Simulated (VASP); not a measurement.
# TePb (Fm-3m) in VASP: elastic constants with PBE

Aim: the elastic constants of TePb with PBE.

Everything below comes from runs of VASP 6.6.1. Logs are shortened: lines on timing, memory, paths and dates and some standing lists are left out, and cuts for length are marked.

### Step 1. The cell of the first run

It takes space group Fm-3m (No. 225, cubic). The conventional cell has a = 6.571 Å, b = 6.571 Å, c = 6.571 Å, α = 90.00°, β = 90.00°, γ = 90.00°. Te (site symmetry m-3m) has 6 Pb at 3.29 Å within 4.3 Å. Pb (site symmetry m-3m) has 6 Te at 3.29 Å within 4.3 Å.

### Step 2. Elastic constants, PBE

The input, INCAR:

```
SYSTEM = TePb
ALGO = Normal
EDIFF = 1E-8
ENCUT = 500
GGA = PE
GGA_COMPAT = .FALSE.
IBRION = 6
ISIF = 3
ISMEAR = 0
LASPH = .TRUE.
LCHARG = .TRUE.
LREAL = .FALSE.
LWAVE = .FALSE.
NBANDS = 17
NELM = 120
NFREE = 2
NSW = 1
POTIM = 0.015
PREC = Accurate
SIGMA = 0.01
```

The input, KPOINTS:

```
k-points
0
G
  8 8 8
  0 0 0
```

The input, POSCAR:

```
TePb
1.0
    0.0000000000      3.2857092586      3.2857092586
    3.2857092586      0.0000000000      3.2857092586
    3.2857092586      3.2857092586      0.0000000000
Te Pb
1 1
Direct
    0.5000000000      0.5000000000      0.5000000000
    0.0000000000      0.0000000000      0.0000000000
```

Potentials or basis: VASP PAW PBE potentials, release 64 (Te, Pb_d).

Run with:

```console
$ cat potpaw_PBE.64/Te/POTCAR potpaw_PBE.64/Pb_d/POTCAR > POTCAR
$ mpirun -np 1 vasp_std > vasp.out
```

OUTCAR:

```text
SYSTEM = TePb
   EDIFF = 1E-8
   ENCUT = 500
   GGA = PE
   IBRION = 6
   ISIF = 3
   ISMEAR = 0
   LASPH = .TRUE.
   LREAL = .FALSE.
   NELM = 120
   NFREE = 2
   NSW = 1
   POTIM = 0.015
   PREC = Accurate

 ion  position               nearest neighbor table
   1  0.500  0.500  0.500-   2 3.29   2 3.29   2 3.29   2 3.29   2 3.29   2 3.29
   2  0.000  0.000  0.000-   1 3.29   1 3.29   1 3.29   1 3.29   1 3.29   1 3.29

  LATTYP: Found a face centered cubic cell.
 ALAT       =     6.5714185172

  Lattice vectors:

 A1 = (   0.0000000000,   3.2857092586,   3.2857092586)
 A2 = (   3.2857092586,   0.0000000000,   3.2857092586)
 A3 = (   3.2857092586,   3.2857092586,   0.0000000000)

Analysis of symmetry for initial positions (statically):
=====================================================================
 Subroutine PRICEL returns:
 Original cell was already a primitive cell.

 Routine SETGRP: Setting up the symmetry group for a
 face centered cubic supercell.

 Subroutine GETGRP returns: Found 48 space group operations
 (whereof 48 operations were pure point group operations)
 out of a pool of 48 trial point group operations.

The static configuration has the point symmetry O_h .

Analysis of symmetry for dynamics (positions and initial velocities):
=====================================================================
 Subroutine PRICEL returns:
 Original cell was already a primitive cell.

 Routine SETGRP: Setting up the symmetry group for a
 face centered cubic supercell.

 Subroutine GETGRP returns: Found 48 space group operations
 (whereof 48 operations were pure point group operations)
 out of a pool of 48 trial point group operations.

The dynamic configuration has the point symmetry O_h .

 Subroutine INISYM returns: Found 48 space group operations
 (whereof 48 operations are pure point group operations),
 and found     1 'primitive' translations

----------------------------------------------------------------------------------------

                                     Primitive cell

  volume of cell :      70.9443

  direct lattice vectors                    reciprocal lattice vectors
     0.000000000  3.285709259  3.285709259    -0.152174146  0.152174146  0.152174146
     3.285709259  0.000000000  3.285709259     0.152174146 -0.152174146  0.152174146
     3.285709259  3.285709259  0.000000000     0.152174146  0.152174146 -0.152174146

  length of vectors
     4.646694596  4.646694596  4.646694596     0.263573352  0.263573352  0.263573352

  position of ions in fractional coordinates (direct lattice)
     0.500000000  0.500000000  0.500000000
     0.000000000  0.000000000  0.000000000

  ion indices of the primitive-cell ions
   primitive index   ion index
                 1           1
                 2           2

----------------------------------------------------------------------------------------

 KPOINTS: k-points

Automatic generation of k-mesh.
 Grid dimensions read from file:
 generate k-points for:    8    8    8

 Generating k-lattice:

  Cartesian coordinates                     Fractional coordinates (reciprocal lattice)
    -0.019021768  0.019021768  0.019021768     0.125000000  0.000000000  0.000000000
     0.019021768 -0.019021768  0.019021768     0.000000000  0.125000000  0.000000000
     0.019021768  0.019021768 -0.019021768     0.000000000  0.000000000  0.125000000

  Length of vectors
     0.032946669  0.032946669  0.032946669

  Shift w.r.t. Gamma in fractional coordinates (k-lattice)
     0.000000000  0.000000000  0.000000000

 Subroutine IBZKPT returns following result:
 ===========================================

 Found     29 irreducible k-points:

 Following reciprocal coordinates:
            Coordinates               Weight
  0.000000  0.000000  0.000000      1.000000
  0.125000  0.000000  0.000000      8.000000
  0.250000  0.000000  0.000000      8.000000
  0.375000  0.000000  0.000000      8.000000
[... 49 lines left out ...]
   PSTRESS=    0.0 pullay stress
   NELECT =      20.0000    total number of electrons
   NUPDOWN=      -1.0000    fix difference up-down
   EMIN   =  10.00;   EMAX   =-10.00  energy-range for DOS
   EFERMI =   0.00;   METHOD = LEGACY
   ISMEAR =     0;   SIGMA  =   0.01  broadening in eV -4-tet -1-fermi 0-gaus
   EFERMI_NEDOS =   21; number of points for ismear=-14 and -15
   IALGO  =     38    algorithm
   IMIX   =      4    mixing-type and parameters
     AMIX     =   0.40;   BMIX     =  1.00
     AMIX_MAG =   1.60;   BMIX_MAG =  1.00
  volume/ion in A,a.u.               =      35.47       239.38
  Fermi-wavevector in a.u.,A,eV,Ry     =   1.073443  2.028513 15.677723  1.152280
  Thomas-Fermi vector in A             =   2.209243
   LORBIT       =      0    0 simple, 1 ext, 2 COOP (PROOUT), +10 PAW based schemes
   GGA     = PE    functional components
   LHFCALC =     F    Hartree Fock is set to
   AEXX    =    0.0000 exact exchange contribution
   IVDW    =     0    specifies the selected vdW correction
   LEPSILON=     F    determine dielectric tensor
   LRPA    =     F    only Hartree local field effects (RPA)
 finite differences with symmetry
 non-spin polarized calculation
 Gauss-broadening in eV      SIGMA  =   0.01
  energy-cutoff  :      500.00
  volume of cell :       70.94
 maximum number of plane-waves:      1826
 NGX is ok and might be reduce to    36

--------------------------------------- Ionic step        1  -------------------------------------------

 number of electron      19.9999999 magnetization

 Free energy of the ion-electron system (eV)
  ---------------------------------------------------
  ext. energy  EPLUGINS =         0.00000000
  ---------------------------------------------------
  free energy    TOTEN  =        -7.52301626 eV

  energy without entropy =       -7.52301626  energy(sigma->0) =       -7.52301626

------------------------ aborting loop because EDIFF is reached ----------------------------------------

  FORCE on cell =-STRESS in cart. coord.  units (eV):
  Direction    XX          YY          ZZ          XY          YZ          ZX
  --------------------------------------------------------------------------------------
  -------------------------------------------------------------------------------------
  Total       -0.0297574     -0.0297574     -0.0297574      0.0000000      0.0000000      0.0000000
  in kB       -0.6720300     -0.6720300     -0.6720300      0.0000000      0.0000000      0.0000000
  external PRESSURE =      -0.6720300 kB  Pullay stress =       0.0000000 kB
[... 89 lines left out ...]
  FREE ENERGIE OF THE ION-ELECTRON SYSTEM (eV)
  ---------------------------------------------------
  free  energy   TOTEN  =        -7.5179654168 eV

  energy  without entropy=       -7.5179654168  energy(sigma->0) =       -7.51796542

[... ionic steps 4 to 14 ...]

--------------------------------------- Ionic step       15  -------------------------------------------

 number of electron      19.9999999 magnetization

------------------------ aborting loop because EDIFF is reached ----------------------------------------
[... 67 lines left out ...]
--------------------------------------- Ionic step       17  -------------------------------------------

 number of electron      20.0000000 magnetization

 Free energy of the ion-electron system (eV)
  ---------------------------------------------------
  ext. energy  EPLUGINS =         0.00000000
  ---------------------------------------------------
  free energy    TOTEN  =        -7.52300405 eV

  energy without entropy =       -7.52300405  energy(sigma->0) =       -7.52300405

 E-fermi :   5.0562     XC(G=0):  -9.0750

 val. band max:        4.9826043605   @ k =   0.5000   0.0000   0.0000
 cond. band min:       5.8176566920   @ k =   0.5000   0.0000   0.0000
 fundamental gap:      0.8350523315
 Fermi energy:         5.0562119613

 k-point     1 :       0.0000    0.0000    0.0000
  band No.  band energies     occupation
      1     -11.6583      2.00000
      2     -11.6582      2.00000
      3     -11.6527      2.00000
      4     -11.6527      2.00000
      5     -11.6527      2.00000
      6      -6.6235      2.00000
[... 457 lines left out ...]
      4     -11.6429      2.00000
      5     -11.6365      2.00000
      6      -5.1544      2.00000
[... 9 lines left out ...]
     16      14.7667      0.00000
     17      15.0438      0.00000

 [... further k-points ...]

------------------------ aborting loop because EDIFF is reached ----------------------------------------

  FORCE on cell =-STRESS in cart. coord.  units (eV):
  Direction    XX          YY          ZZ          XY          YZ          ZX
  --------------------------------------------------------------------------------------
  -------------------------------------------------------------------------------------
  Total       -0.0268240     -0.0299198     -0.0299198      0.0000000      0.0000000      0.0000000
  in kB       -0.6057833     -0.6756979     -0.6756979      0.0000000      0.0000000      0.0000000
  external PRESSURE =      -0.6523930 kB  Pullay stress =       0.0000000 kB
[... 17 lines left out ...]
  FREE ENERGIE OF THE ION-ELECTRON SYSTEM (eV)
  ---------------------------------------------------
  free  energy   TOTEN  =        -7.5230040508 eV

  energy  without entropy=       -7.5230040508  energy(sigma->0) =       -7.52300405

 INTERNAL STRAIN TENSORS FROM STRAINED CELLS
 ============================================

 INTERNAL STRAIN TENSOR FOR ION    1 for displacements in x,y,z  (eV/Angst):
          X           Y           Z          XY          YZ          ZX
  --------------------------------------------------------------------------------
  x     0.00000     0.00000    -0.00000     0.00000     0.00000    -0.00000
  y     0.00000     0.00000    -0.00000     0.00000     0.00000    -0.00000
  z    -0.00000     0.00000     0.00000     0.00000    -0.00000     0.00000

 INTERNAL STRAIN TENSORS FROM DISPLACED ATOMS
 ============================================

 INTERNAL STRAIN TENSOR FOR ION    1 for displacements in x,y,z  (eV/Angst):
          X           Y           Z          XY          YZ          ZX
  --------------------------------------------------------------------------------
  x     0.00000     0.00000     0.00000     0.00000     0.00000     0.00000
  y     0.00000     0.00000     0.00000     0.00000     0.00000     0.00000
  z     0.00000     0.00000     0.00000     0.00000     0.00000     0.00000

 INTERNAL STRAIN TENSOR FOR ION    2 for displacements in x,y,z  (eV/Angst):
          X           Y           Z          XY          YZ          ZX
  --------------------------------------------------------------------------------
  x     0.00000     0.00000     0.00000     0.00000     0.00000     0.00000
  y     0.00000     0.00000     0.00000     0.00000     0.00000     0.00000
  z     0.00000     0.00000     0.00000     0.00000     0.00000     0.00000

 Eigenvectors and eigenvalues of the dynamical matrix
 ----------------------------------------------------

   1 f  =    0.624556 THz     3.924202 2PiTHz   20.832953 cm-1     2.582956 meV
             X         Y         Z           dx          dy          dz
      3.285709  3.285709  3.285709     0.000000    0.792379    0.000000
      0.000000  0.000000  0.000000     0.000000   -0.610029    0.000000
[... 21 lines left out ...]
   6 f/i=    0.005793 THz     0.036397 2PiTHz    0.193227 cm-1     0.023957 meV
             X         Y         Z           dx          dy          dz
      3.285709  3.285709  3.285709     0.000000    0.000000   -0.610029
      0.000000  0.000000  0.000000     0.000000    0.000000   -0.792379

--------------------------------------------------------------------------------------------------------

 ELASTIC MODULI CONTR FROM IONIC RELAXATION (kBar)
 Direction    XX          YY          ZZ          XY          YZ          ZX
 --------------------------------------------------------------------------------
 XX           0.0000      0.0000      0.0000      0.0000      0.0000      0.0000
 YY           0.0000      0.0000      0.0000      0.0000      0.0000      0.0000
 ZZ           0.0000      0.0000      0.0000      0.0000      0.0000      0.0000
 XY           0.0000      0.0000      0.0000      0.0000      0.0000      0.0000
 YZ           0.0000      0.0000      0.0000      0.0000      0.0000      0.0000
 ZX           0.0000      0.0000      0.0000      0.0000      0.0000      0.0000
 --------------------------------------------------------------------------------

 TOTAL ELASTIC MODULI (kBar)
 Direction    XX          YY          ZZ          XY          YZ          ZX
 --------------------------------------------------------------------------------
 XX        1040.1363     57.9597     57.9597      0.0000     -0.0000      0.0000
 YY          57.9597   1040.1363     57.9597      0.0000     -0.0000     -0.0000
 ZZ          57.9597     57.9597   1040.1363     -0.0000     -0.0000      0.0000
 XY           0.0000      0.0000     -0.0000    141.0047      0.0000      0.0000
 YZ          -0.0000     -0.0000     -0.0000      0.0000    141.0047      0.0000
 ZX           0.0000     -0.0000      0.0000      0.0000      0.0000    141.0047
 --------------------------------------------------------------------------------
```

It took 34 min on 1 thread of Oxide Virtual Turin-like, shared host; peak memory 0.38 GiB.

Results:

```yaml
Elastic_constants_C11_C12_C44: 104, 6, 14 GPa
Voigt_bulk_modulus: 38 GPa
Highest_phonon_frequency_at_Γ_LO-TO_splitting_left_out: 21 cm⁻¹
```

Phonon frequencies in cm⁻¹ (negative: imaginary):
| q point | frequencies |
| --- | --- |
| (0.000, 0.000, 0.000) | 0 0 0 21 21 21 |

Elastic tensor in Voigt notation (GPa, in the Cartesian axes of the cell as first typed):
```
104   6   6   0   0   0
  6 104   6   0   0   0
  6   6 104   0   0   0
  0   0   0  14   0   0
  0   0   0   0  14   0
  0   0   0   0   0  14
```

Clamped-ion elastic tensor (GPa):
```
104   6   6   0   0   0
  6 104   6   0   0   0
  6   6 104   0   0   0
  0   0   0  14   0   0
  0   0   0   0  14   0
  0   0   0   0   0  14
```

Pressure term: the cell is under a tension of 0.07 GPa (a pressure of −0.07 GPa), the mean of the first three numbers on OUTCAR's first "in kB" line. By convention, VASP's IBRION = 6 tables give the curvature of the energy in logarithmic strain, while the moduli and stability follow from the slopes of stress against strain. In a stressed cell the two differ by the pressure in the nine constants of the upper-left block (C11, C12, …, C33). So 0.07 GPa was taken from those nine, and the others, such as C44, are unchanged. The table in the OUTCAR excerpt is as VASP printed it.

Caveat: spin-orbit coupling is left out, which moves the levels of the heavy elements.
